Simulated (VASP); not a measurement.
# CrRu3 (Pm-3m) in VASP: settings compared

Aim: see how the results for CrRu3 move with the level of theory and the settings. Levels: PBE, PBE+D3(BJ). Tasks: single point.

All numbers are computed with VASP 6.6.1; they aren't measurements. Logs are shortened: lines on timing, memory, paths and dates and some standing lists are left out, and cuts for length are marked.

### Step 1. The cell of the first run

The structure is cubic, space group Pm-3m (No. 221). Conventional cell: a = 3.811 Å, b = 3.811 Å, c = 3.811 Å, α = 90.00°, β = 90.00°, γ = 90.00°. Ru (site symmetry 4/mmm) has 8 Ru at 2.69 Å and 4 Cr at 2.69 Å within 3.6 Å. Within 3.6 Å of Cr (site symmetry m-3m) lie 12 Ru at 2.69 Å.

### Step 2. Single point, PBE

Input file INCAR:

```
PREC     = Accurate       # precision mode
ENCUT    = 500            # plane-wave cutoff, eV
EDIFF    = 1E-6           # SCF threshold, eV
ISMEAR   = -1             # smearing method
SIGMA    = 0.1            # smearing width, eV
LREAL    = F              # projectors in reciprocal space
LASPH    = T              # aspherical terms in the spheres
NELM     = 120            # most SCF steps
ALGO     = Normal         # electronic algorithm
ISIF     = 2              # what is computed and relaxed
LWAVE    = F              # write WAVECAR
LCHARG   = F              # write CHGCAR
GGA      = PE             # functional
NBANDS   = 35             # bands
GGA_COMPAT= F
```

Input file KPOINTS:

```
Automatic mesh
0
Gamma
  5 5 5
```

Input file POSCAR:

```
CrRu3
1.0
    3.8111740000      0.0000000000      0.0000000000
    0.0000000000      3.8111740000      0.0000000000
    0.0000000000      0.0000000000      3.8111740000
Ru Cr
3 1
Direct
    0.0000000000      0.5000000000      0.5000000000
    0.5000000000      0.0000000000      0.5000000000
    0.5000000000      0.5000000000      0.0000000000
    0.0000000000      0.0000000000      0.0000000000
```

Potentials or basis: VASP PAW PBE potentials, release 64 (Ru_pv, Cr_pv).

On the command line:

```
$ cat potpaw_PBE.64/Ru_pv/POTCAR potpaw_PBE.64/Cr_pv/POTCAR > POTCAR
$ mpirun -np 1 vasp_std > vasp.out
```

OUTCAR:

```text
PREC = Accurate
   ENCUT = 500
   EDIFF = 1E-6
   ISMEAR = -1
   LREAL = F
   LASPH = T
   NELM = 120
   ISIF = 2
   GGA = PE

 ion  position               nearest neighbor table
   1  0.000  0.500  0.500-   2 2.69   3 2.69   4 2.69   3 2.69   4 2.69   2 2.69   4 2.69   4 2.69
                             2 2.69   3 2.69   3 2.69   2 2.69
   2  0.500  0.000  0.500-   1 2.69   3 2.69   4 2.69   3 2.69   4 2.69   1 2.69   3 2.69   3 2.69
                             1 2.69   4 2.69   4 2.69   1 2.69
   3  0.500  0.500  0.000-   1 2.69   2 2.69   4 2.69   1 2.69   2 2.69   2 2.69   4 2.69   2 2.69
                             1 2.69   4 2.69   1 2.69   4 2.69
   4  0.000  0.000  0.000-   1 2.69   2 2.69   3 2.69   1 2.69   2 2.69   1 2.69   3 2.69   1 2.69
                             2 2.69   3 2.69   2 2.69   3 2.69

  LATTYP: Found a simple cubic cell.
 ALAT       =     3.8111740000

  Lattice vectors:

 A1 = (   3.8111740000,   0.0000000000,   0.0000000000)
 A2 = (   0.0000000000,   3.8111740000,   0.0000000000)
 A3 = (   0.0000000000,   0.0000000000,   3.8111740000)

Analysis of symmetry for initial positions (statically):
=====================================================================
 Subroutine PRICEL returns:
 Original cell was already a primitive cell.

 Routine SETGRP: Setting up the symmetry group for a
 simple cubic supercell.

 Subroutine GETGRP returns: Found 48 space group operations
 (whereof 48 operations were pure point group operations)
 out of a pool of 48 trial point group operations.

The static configuration has the point symmetry O_h .

Analysis of symmetry for dynamics (positions and initial velocities):
=====================================================================
 Subroutine PRICEL returns:
 Original cell was already a primitive cell.

 Routine SETGRP: Setting up the symmetry group for a
 simple cubic supercell.

 Subroutine GETGRP returns: Found 48 space group operations
 (whereof 48 operations were pure point group operations)
 out of a pool of 48 trial point group operations.

The dynamic configuration has the point symmetry O_h .

 Subroutine INISYM returns: Found 48 space group operations
 (whereof 48 operations are pure point group operations),
 and found     1 'primitive' translations

----------------------------------------------------------------------------------------

                                     Primitive cell

  volume of cell :      55.3575
[... 77 lines left out ...]
   NELM   =    120;   NELMIN=  2; NELMDL= -5     # of ELM steps
   EDIFF  = 0.1E-05   stopping-criterion for ELM
   LREAL  =      F    real-space projection
   EDIFFG = 0.1E-04   stopping-criterion for IOM
   NSW    =      0    number of steps for IOM
   IBRION =     -1    ionic relax: 0-MD 1-quasi-New 2-CG
   NFREE  =      0    steps in history (QN), initial steepest desc. (CG)
   ISIF   =      2    stress and relaxation
   ISYM   =      2    0-nonsym 1-usesym 2-fastsym
   POTIM  = 0.5000    time-step for ionic-motion
   TEBEG  =    0.0;   TEEND  =   0.0 temperature during run
   PSTRESS=    0.0 pullay stress
   NELECT =      54.0000    total number of electrons
   NUPDOWN=      -1.0000    fix difference up-down
   EMIN   =  10.00;   EMAX   =-10.00  energy-range for DOS
   EFERMI =   0.00;   METHOD = LEGACY
   ISMEAR =    -1;   SIGMA  =   0.10  broadening in eV -4-tet -1-fermi 0-gaus
   EFERMI_NEDOS =   21; number of points for ismear=-14 and -15
   IALGO  =     38    algorithm
   IMIX   =      4    mixing-type and parameters
     AMIX     =   0.40;   BMIX     =  1.00
     AMIX_MAG =   1.60;   BMIX_MAG =  1.00
  volume/ion in A,a.u.               =      13.84        93.39
  Fermi-wavevector in a.u.,A,eV,Ry     =   1.623606  3.068170 35.866268  2.636096
  Thomas-Fermi vector in A             =   2.717029
   LORBIT       =      0    0 simple, 1 ext, 2 COOP (PROOUT), +10 PAW based schemes
   GGA     = PE    functional components
   LHFCALC =     F    Hartree Fock is set to
   AEXX    =    0.0000 exact exchange contribution
   IVDW    =     0    specifies the selected vdW correction
   LEPSILON=     F    determine dielectric tensor
   LRPA    =     F    only Hartree local field effects (RPA)
 non-spin polarized calculation
  energy-cutoff  :      500.00
  volume of cell :       55.36
 maximum number of plane-waves:      1413
 NGX is ok and might be reduce to    28
   NGX = 13   NGY = 13   NGZ = 13

 number of electron      54.0000000 magnetization

 Free energy of the ion-electron system (eV)
  ---------------------------------------------------
  ext. energy  EPLUGINS =         0.00000000
  ---------------------------------------------------
  free energy    TOTEN  =       -36.82450830 eV

  energy without entropy =      -36.66922117  energy(sigma->0) =      -36.74686474

 E-fermi :  11.3510     XC(G=0): -13.6696

 val. band max:       11.3415385548   @ k =   0.4000   0.2000   0.0000
 cond. band min:      11.3622674280   @ k =   0.2000   0.2000   0.2000
 fundamental gap:      0.0207288732
 Fermi energy:        11.3510301501

 k-point     1 :       0.0000    0.0000    0.0000
  band No.  band energies     occupation
      1     -32.0011      2.00000
      2     -32.0011      2.00000
      3     -32.0011      2.00000
      4     -31.5792      2.00000
      5     -31.5792      2.00000
      6     -31.5792      2.00000
[... 369 lines left out ...]
     34      14.5076      0.00000
     35      14.5480      0.00000

------------------------ aborting loop because EDIFF is reached ----------------------------------------

  FORCE on cell =-STRESS in cart. coord.  units (eV):
  Direction    XX          YY          ZZ          XY          YZ          ZX
  --------------------------------------------------------------------------------------
  -------------------------------------------------------------------------------------
  Total       -3.0713473     -3.0713473     -3.0713473      0.0000000      0.0000000     -0.0000000
  in kB      -88.8921015    -88.8921015    -88.8921015      0.0000000      0.0000000     -0.0000000
  external PRESSURE =     -88.8921015 kB  Pullay stress =       0.0000000 kB

 VOLUME and BASIS-vectors are now :
 -----------------------------------------------------------------------------
  energy-cutoff  :      500.00
  volume of cell :       55.36
      direct lattice vectors                 reciprocal lattice vectors
     3.811174000  0.000000000  0.000000000     0.262386341  0.000000000  0.000000000
     0.000000000  3.811174000  0.000000000     0.000000000  0.262386341  0.000000000
     0.000000000  0.000000000  3.811174000     0.000000000  0.000000000  0.262386341

 POSITION                                       TOTAL-FORCE (eV/Angst)
 -----------------------------------------------------------------------------------
      0.00000      1.90559      1.90559         0.000000      0.000000      0.000000
      1.90559      0.00000      1.90559         0.000000      0.000000      0.000000
      1.90559      1.90559      0.00000         0.000000      0.000000      0.000000
      0.00000      0.00000      0.00000         0.000000      0.000000      0.000000
 -----------------------------------------------------------------------------------
    total drift:                                0.000000      0.000000      0.000000

  FREE ENERGIE OF THE ION-ELECTRON SYSTEM (eV)
  ---------------------------------------------------
  free  energy   TOTEN  =       -36.8245083049 eV

  energy  without entropy=      -36.6692211665  energy(sigma->0) =      -36.74686474
```

OSZICAR:

```text
N       E                     dE             d eps       ncg     rms          rms(c)
DAV:   1     0.657171681275E+03    0.65717E+03   -0.30889E+04   700   0.170E+03
DAV:   2    -0.148810654918E+02   -0.67205E+03   -0.65553E+03   718   0.535E+02
DAV:   3    -0.410770507887E+02   -0.26196E+02   -0.24249E+02   756   0.110E+02
DAV:   4    -0.417412859583E+02   -0.66424E+00   -0.65912E+00   814   0.160E+01
DAV:   5    -0.417591624802E+02   -0.17877E-01   -0.17874E-01   862   0.263E+00    0.253E+01
DAV:   6    -0.635676431617E+02   -0.21808E+02   -0.21733E+02   821   0.721E+01    0.561E+01
DAV:   7    -0.369989819521E+02    0.26569E+02   -0.44592E+01   793   0.646E+01    0.648E+00
DAV:   8    -0.368462813241E+02    0.15270E+00   -0.19415E+00   708   0.893E+00    0.288E+00
DAV:   9    -0.368274897094E+02    0.18792E-01   -0.56207E-02   862   0.139E+00    0.120E+00
DAV:  10    -0.368257636558E+02    0.17261E-02   -0.32390E-02   872   0.129E+00    0.746E-01
DAV:  11    -0.368246000321E+02    0.11636E-02   -0.75060E-03   883   0.563E-01    0.184E-01
DAV:  12    -0.368246276268E+02   -0.27595E-04   -0.13899E-03   886   0.268E-01    0.183E-01
DAV:  13    -0.368245145517E+02    0.11308E-03   -0.65999E-04   907   0.167E-01    0.348E-02
DAV:  14    -0.368245086589E+02    0.58928E-05   -0.29016E-05   884   0.416E-02    0.261E-03
DAV:  15    -0.368245083049E+02    0.35401E-06   -0.59885E-07   415   0.620E-03
   1 F= -.36824508E+02 E0= -.36746865E+02  d E =-.155287E+00
```

stdout:

```text
POSCAR found type information on POSCAR RuCr
 POSCAR found :  2 types and       4 ions
 scaLAPACK will be used
 LDA part: xc-table for (Slater+PW92), standard interpolation
 POSCAR, INCAR and KPOINTS ok, starting setup
 FFT: planning ... GRIDC
 FFT: planning ... GRID_SOFT
 FFT: planning ... GRID
 WAVECAR not read
 entering main loop
```

Wall time 18 s (1 thread of Intel Xeon Platinum 8559C (Emerald Rapids), shared host); peak memory 0.15 GiB.

Results:

| Property | Result |
| --- | --- |
| Free energy | -36.8245 eV |
| Pressure | -8.9 GPa |
| Band gap on the k mesh | zero (bands 27 and 28 overlap by 2.56 eV) |

Levels at points of the mesh, in eV from the Fermi level:
```
           k point  band 22  band 23  band 24  band 25  band 26  band 27  band 28  band 29  band 30  band 31
(0.00, 0.00, 0.00)    -1.83     0.24     0.24     1.70     1.70     1.82     2.07     2.07     2.07     2.34
```

Caveat: the cell stands under tension; the run has no spin polarisation. Spin polarisation is off, so any magnetic state and its effect on volume and gap are missing.

### Step 3. Single point, PBE

Input file INCAR:

```
SYSTEM = CrRu3
PREC = Accurate
ENCUT = 500
EDIFF = 1E-6
ISMEAR = -1
SIGMA = 0.15
LREAL = .FALSE.
LASPH = .TRUE.
NELM = 120
ALGO = Normal
ISIF = 2
LWAVE = .FALSE.
LCHARG = .FALSE.
GGA = PE
NBANDS = 35
GGA_COMPAT = .FALSE.
```

Input file KPOINTS:

```
regular mesh
0
G
  5 5 5
  0 0 0
```

POSCAR is that of step 2.

Potentials or basis: VASP PAW PBE potentials, release 64 (Ru_pv, Cr_pv).

On the command line:

```
$ cat potpaw_PBE.64/Ru_pv/POTCAR potpaw_PBE.64/Cr_pv/POTCAR > POTCAR
$ mpirun -np 1 vasp_std > vasp.out
```

It took 14 s on 1 thread of Intel Xeon Platinum 8559C (Emerald Rapids), shared host; peak memory 0.15 GiB.

Results (log left out):

* Free energy: -36.9255 eV
* Pressure: -8.5 GPa
* Band gap on the k mesh: zero (bands 27 and 28 overlap by 2.56 eV)

Levels at points of the mesh, in eV from the Fermi level:
```tsv
k point	band 22	band 23	band 24	band 25	band 26	band 27	band 28	band 29	band 30	band 31
(0.00, 0.00, 0.00)	-1.83	0.24	0.24	1.71	1.71	1.82	2.07	2.07	2.07	2.34
```

Caveat: the cell stands under tension; the run has no spin polarisation.

(Continued in part 2 of 2.)
